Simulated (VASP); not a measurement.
# Li2H (P-6m2) in VASP: notebook

Runs on Li2H. Level: PBE. Tasks: single point.

Everything below comes from runs of VASP 6.6.1. Logs are shortened: lines on timing, memory, paths and dates and some standing lists are left out, and cuts for length are marked.

## 1. The cell of the first run

Symmetry: P-6m2, No. 187, hexagonal system. Conventional cell: a = 2.798 Å, b = 2.798 Å, c = 5.210 Å, α = 90.00°, β = 90.00°, γ = 120.00°. Li (site symmetry 3m) has 3 H at 2.04 Å and 8 Li at 2.50 to 2.80 Å within 2.8 Å. Within 2.8 Å of H (site symmetry -6m2) lie 6 Li at 2.04 Å and 6 H at 2.80 Å.

## 2. Single point, PBE (atoms taken out)

The input, INCAR:

```
PREC = Accurate ; ENCUT = 520
EDIFF = 1E-6 ; ISMEAR = 0
SIGMA = 0.1 ; LREAL = F
LASPH = T ; NELM = 80
ALGO = Normal ; ISIF = 2
LWAVE = F ; LCHARG = F
GGA = PE ; NBANDS = 10
```

The input, KPOINTS:

```
Automatic mesh
0
Gamma
  6 6 4
```

The input, POSCAR:

```
Li2H
1.0
    2.7979305000      0.0000000000      0.0000000000
   -1.3989653000      2.4230789000      0.0000000000
    0.0000000000      0.0000000000      5.2104407000
Li H
2 1
Direct
    0.6666667000      0.3333333000      0.7603720000
    0.6666667000      0.3333333000      0.2396280000
    0.0000000000      0.0000000000      0.0000000000
```

Potentials or basis: VASP PAW PBE potentials, release 64 (Li_sv, H).

Run with:

```bash
$ cat potpaw_PBE.64/Li_sv/POTCAR potpaw_PBE.64/H/POTCAR > POTCAR
$ mpirun -np 1 vasp_std > vasp.out
```

OUTCAR:

```text
PREC = Accurate
   ENCUT = 520
   EDIFF = 1E-6
   ISMEAR = 0
   LREAL = F
   LASPH = T
   NELM = 80
   ISIF = 2
   GGA = PE

 ion  position               nearest neighbor table
   1  0.667  0.333  0.760-   2 2.50
   2  0.667  0.333  0.240-   1 2.50
   3  0.000  0.000  0.000-

  LATTYP: Found a hexagonal cell.
 ALAT       =     2.7979305000
 C/A-ratio  =     1.8622480794

  Lattice vectors:

 A1 = (   2.7979305000,   0.0000000000,   0.0000000000)
 A2 = (  -1.3989653000,   2.4230789000,   0.0000000000)
 A3 = (   0.0000000000,   0.0000000000,   5.2104407000)

Analysis of symmetry for initial positions (statically):
=====================================================================
 Subroutine PRICEL returns:
 Original cell was already a primitive cell.

 Routine SETGRP: Setting up the symmetry group for a
 hexagonal supercell.

 Subroutine GETGRP returns: Found 12 space group operations
 (whereof 12 operations were pure point group operations)
 out of a pool of 24 trial point group operations.

The static configuration has the point symmetry D_3h.

Analysis of symmetry for dynamics (positions and initial velocities):
=====================================================================
 Subroutine PRICEL returns:
 Original cell was already a primitive cell.

 Routine SETGRP: Setting up the symmetry group for a
 hexagonal supercell.

 Subroutine GETGRP returns: Found 12 space group operations
 (whereof 12 operations were pure point group operations)
 out of a pool of 24 trial point group operations.

The dynamic configuration has the point symmetry D_3h.

 Subroutine INISYM returns: Found 12 space group operations
 (whereof 12 operations are pure point group operations),
 and found     1 'primitive' translations

----------------------------------------------------------------------------------------

                                     Primitive cell

  volume of cell :      35.3247

  direct lattice vectors                    reciprocal lattice vectors
     2.797930500  0.000000000  0.000000000     0.357407019  0.206349045  0.000000000
    -1.398965300  2.423078900  0.000000000     0.000000000  0.412698076  0.000000000
     0.000000000  0.000000000  5.210440700     0.000000000  0.000000000  0.191922345

  length of vectors
     2.797930500  2.797930533  5.210440700     0.412698081  0.412698076  0.191922345

  position of ions in fractional coordinates (direct lattice)
     0.666666700  0.333333300  0.760372000
     0.666666700  0.333333300  0.239628000
     0.000000000  0.000000000  0.000000000

  ion indices of the primitive-cell ions
   primitive index   ion index
                 1           1
                 2           2
                 3           3

----------------------------------------------------------------------------------------

 KPOINTS: Automatic mesh

Automatic generation of k-mesh.
 Grid dimensions read from file:
 generate k-points for:    6    6    4

 Generating k-lattice:

  Cartesian coordinates                     Fractional coordinates (reciprocal lattice)
     0.059567837  0.034391508  0.000000000     0.166666667  0.000000000  0.000000000
     0.000000000  0.068783013  0.000000000     0.000000000  0.166666667  0.000000000
     0.000000000  0.000000000  0.047980586     0.000000000  0.000000000  0.250000000

  Length of vectors
     0.068783013  0.068783013  0.047980586

  Shift w.r.t. Gamma in fractional coordinates (k-lattice)
     0.000000000  0.000000000  0.000000000

 Subroutine IBZKPT returns following result:
 ===========================================

 Found     21 irreducible k-points:

 Following reciprocal coordinates:
            Coordinates               Weight
  0.000000  0.000000  0.000000      1.000000
  0.166667  0.000000  0.000000      6.000000
  0.333333  0.000000  0.000000      6.000000
  0.500000  0.000000  0.000000      3.000000
  0.166667  0.166667  0.000000      6.000000
  0.333333  0.166667  0.000000     12.000000
[... 13 lines left out ...]
  0.333333  0.166667  0.500000     12.000000
  0.333333  0.333333  0.500000      2.000000
   k-points           NKPTS =     21   k-points in BZ     NKDIM =     21   number of bands    NBANDS=     10
   number of dos      NEDOS =    301   number of ions     NIONS =      3
   total plane-waves  NPLWV =  23040
   dimension x,y,z NGX =    24 NGY =   24 NGZ =   40
   dimension x,y,z NGXF=    48 NGYF=   48 NGZF=   80
   ions per type =               2   1
   NGX,Y,Z   is equivalent  to a cutoff of  14.26, 14.26, 12.76 a.u.
   NGXF,Y,Z  is equivalent  to a cutoff of  28.52, 28.52, 25.53 a.u.
 SYSTEM =  unknown system
   PREC   = accura    normal or accurate (medium, high low for compatibility)
   ISTART =      0    job   : 0-new  1-cont  2-samecut
   ICHARG =      2    charge: 1-file 2-atom 10-const
   ISPIN  =      1    spin polarized calculation?
   LNONCOLLINEAR =      F non collinear calculations
   LSORBIT =      F    spin-orbit coupling
   LASPH  =      T    aspherical Exc in radial PAW
   ENCUT  =  520.0 eV  38.22 Ry    6.18 a.u.   5.20  5.20  9.69*2*pi/ulx,y,z
   NELM   =     80;   NELMIN=  2; NELMDL= -5     # of ELM steps
   EDIFF  = 0.1E-05   stopping-criterion for ELM
   LREAL  =      F    real-space projection
   EDIFFG = 0.1E-04   stopping-criterion for IOM
   NSW    =      0    number of steps for IOM
   IBRION =     -1    ionic relax: 0-MD 1-quasi-New 2-CG
   NFREE  =      0    steps in history (QN), initial steepest desc. (CG)
   ISIF   =      2    stress and relaxation
   ISYM   =      2    0-nonsym 1-usesym 2-fastsym
   POTIM  = 0.5000    time-step for ionic-motion
   TEBEG  =    0.0;   TEEND  =   0.0 temperature during run
   PSTRESS=    0.0 pullay stress
   NELECT =       7.0000    total number of electrons
   NUPDOWN=      -1.0000    fix difference up-down
   EMIN   =  10.00;   EMAX   =-10.00  energy-range for DOS
   EFERMI =   0.00;   METHOD = LEGACY
   ISMEAR =     0;   SIGMA  =   0.10  broadening in eV -4-tet -1-fermi 0-gaus
   EFERMI_NEDOS =   21; number of points for ismear=-14 and -15
   IALGO  =     38    algorithm
   IMIX   =      4    mixing-type and parameters
     AMIX     =   0.40;   BMIX     =  1.00
     AMIX_MAG =   1.60;   BMIX_MAG =  1.00
  volume/ion in A,a.u.               =      11.77        79.46
  Fermi-wavevector in a.u.,A,eV,Ry     =   0.954438  1.803627 12.394261  0.910952
  Thomas-Fermi vector in A             =   2.083185
   LORBIT       =      0    0 simple, 1 ext, 2 COOP (PROOUT), +10 PAW based schemes
   GGA     = PE    functional components
   LHFCALC =     F    Hartree Fock is set to
   AEXX    =    0.0000 exact exchange contribution
   IVDW    =     0    specifies the selected vdW correction
   LEPSILON=     F    determine dielectric tensor
   LRPA    =     F    only Hartree local field effects (RPA)
 non-spin polarized calculation
 Gauss-broadening in eV      SIGMA  =   0.10
  energy-cutoff  :      520.00
  volume of cell :       35.32
 maximum number of plane-waves:       964
 NGX is ok and might be reduce to    24

 number of electron       6.9999997 magnetization

 Free energy of the ion-electron system (eV)
  ---------------------------------------------------
  ext. energy  EPLUGINS =         0.00000000
  ---------------------------------------------------
  free energy    TOTEN  =        -7.76074551 eV

  energy without entropy =       -7.75860298  energy(sigma->0) =       -7.75967425

 E-fermi :   2.0068     XC(G=0):  -7.7994

 val. band max:        1.4727194107   @ k =   0.1667   0.1667   0.0000
 cond. band min:       2.0372784360   @ k =   0.3333   0.0000   0.0000
 fundamental gap:      0.5645590254
 Fermi energy:         2.0068213990

 k-point     1 :       0.0000    0.0000    0.0000
  band No.  band energies     occupation
      1     -45.1630      2.00000
      2     -45.1240      2.00000
      3      -5.3892      2.00000
      4      -0.3942      2.00000
      5       3.4595      0.00000
      6      13.7127      0.00000
      7      14.1323      0.00000
      8      15.9289      0.00000
      9      15.9290      0.00000
     10      17.5124      0.00000

 k-point     2 :       0.1667    0.0000    0.0000
  band No.  band energies     occupation
      1     -45.1544      2.00000
      2     -45.1164      2.00000
      3      -4.8975      2.00000
      4       0.2367      2.00000
      5       3.7147      0.00000
      6      10.4744      0.00000
      7      13.5853      0.00000
      8      13.9335      0.00000
      9      14.7523      0.00000
     10      16.8601      0.00000

 k-point     3 :       0.3333    0.0000    0.0000
  band No.  band energies     occupation
      1     -45.1372      2.00000
      2     -45.1010      2.00000
      3      -3.5575      2.00000
      4       2.0373      0.66667
      5       4.4534      0.00000
      6       5.8625      0.00000
      7      10.0599      0.00000
      8      12.0117      0.00000
      9      12.7907      0.00000
     10      14.6183      0.00000

 k-point     4 :       0.5000    0.0000    0.0000
  band No.  band energies     occupation
      1     -45.1285      2.00000
      2     -45.0933      2.00000
      3      -2.4484      2.00000
      4       2.8178      0.00000
      5       5.0570      0.00000
      6       5.5222      0.00000
      7       6.2502      0.00000
      8      10.9623      0.00000
      9      11.3446      0.00000
     10      14.1405      0.00000
[... 183 lines left out ...]
 k-point    19 :       0.1667    0.1667    0.5000
  band No.  band energies     occupation
      1     -45.1308      2.00000
      2     -45.1156      2.00000
      3      -3.8291      2.00000
      4       0.4090      2.00000
      5       7.1467      0.00000
      6       8.0991      0.00000
      7       8.2761      0.00000
      8      10.9130      0.00000
      9      12.0342      0.00000
     10      13.9973      0.00000

 k-point    20 :       0.3333    0.1667    0.5000
  band No.  band energies     occupation
      1     -45.1182      2.00000
      2     -45.1036      2.00000
      3      -2.3499      2.00000
      4       2.3848      0.00000
      5       4.2520      0.00000
      6       6.4383      0.00000
      7       7.9568      0.00000
      8       9.3767      0.00000
      9      11.2888      0.00000
     10      13.6102      0.00000

 k-point    21 :       0.3333    0.3333    0.5000
  band No.  band energies     occupation
      1     -45.1140      2.00000
      2     -45.0995      2.00000
      3      -1.6013      2.00000
      4       3.8107      0.00000
      5       4.5349      0.00000
      6       4.8194      0.00000
      7       6.3452      0.00000
      8       7.6657      0.00000
      9      11.6615      0.00000
     10      15.0125      0.00000

------------------------ aborting loop because EDIFF is reached ----------------------------------------

  FORCE on cell =-STRESS in cart. coord.  units (eV):
  Direction    XX          YY          ZZ          XY          YZ          ZX
  --------------------------------------------------------------------------------------
  -------------------------------------------------------------------------------------
  Total       -0.0763884     -0.0763884      0.0242073      0.0000000     -0.0000000      0.0000000
  in kB       -3.4646488     -3.4646488      1.0979391      0.0000001     -0.0000000      0.0000000
  external PRESSURE =      -1.9437862 kB  Pullay stress =       0.0000000 kB

 VOLUME and BASIS-vectors are now :
 -----------------------------------------------------------------------------
  energy-cutoff  :      520.00
  volume of cell :       35.32
      direct lattice vectors                 reciprocal lattice vectors
     2.797930500  0.000000000  0.000000000     0.357407019  0.206349045  0.000000000
    -1.398965300  2.423078900  0.000000000     0.000000000  0.412698076  0.000000000
     0.000000000  0.000000000  5.210440700     0.000000000  0.000000000  0.191922345

 POSITION                                       TOTAL-FORCE (eV/Angst)
 -----------------------------------------------------------------------------------
      1.39897      0.80769      3.96187        -0.000000      0.000000      0.010803
      1.39897      0.80769      1.24857        -0.000000     -0.000000     -0.010803
      0.00000      0.00000      0.00000         0.000000     -0.000000      0.000000
 -----------------------------------------------------------------------------------
    total drift:                               -0.000126      0.000072      0.000000

  FREE ENERGIE OF THE ION-ELECTRON SYSTEM (eV)
  ---------------------------------------------------
  free  energy   TOTEN  =        -7.7607455134 eV

  energy  without entropy=       -7.7586029785  energy(sigma->0) =       -7.75967425
```

Run time: 4.2 s. Hardware: 1 thread of AMD EPYC 9R45 (Zen 5), shared host; peak memory 0.12 GiB.

What came out:

- Free energy: -7.7607 eV
- Largest force: 0.011 eV/Å
- Band gap on the k mesh: zero (an odd number of electrons rules out a gap without spin polarisation)

Forces on the atoms (eV/Å):
```
Li   0.000  0.000  0.011
Li   0.000  0.000 -0.011
H    0.000  0.000  0.000
```

Caveat: the k points lie up to 0.43 Å⁻¹ apart, too coarse for converged energies and pressures of a metal; the cell differs from its parent crystal (atoms taken out); the cutoff is under 1.25 times the usual one of these potentials, so pressure, stress and relaxed cells hold a basis-set (Pulay) error.

[end of part 1 of 2]

The gap in the log of VASP goes by the Fermi energy; the results here count the filled bands.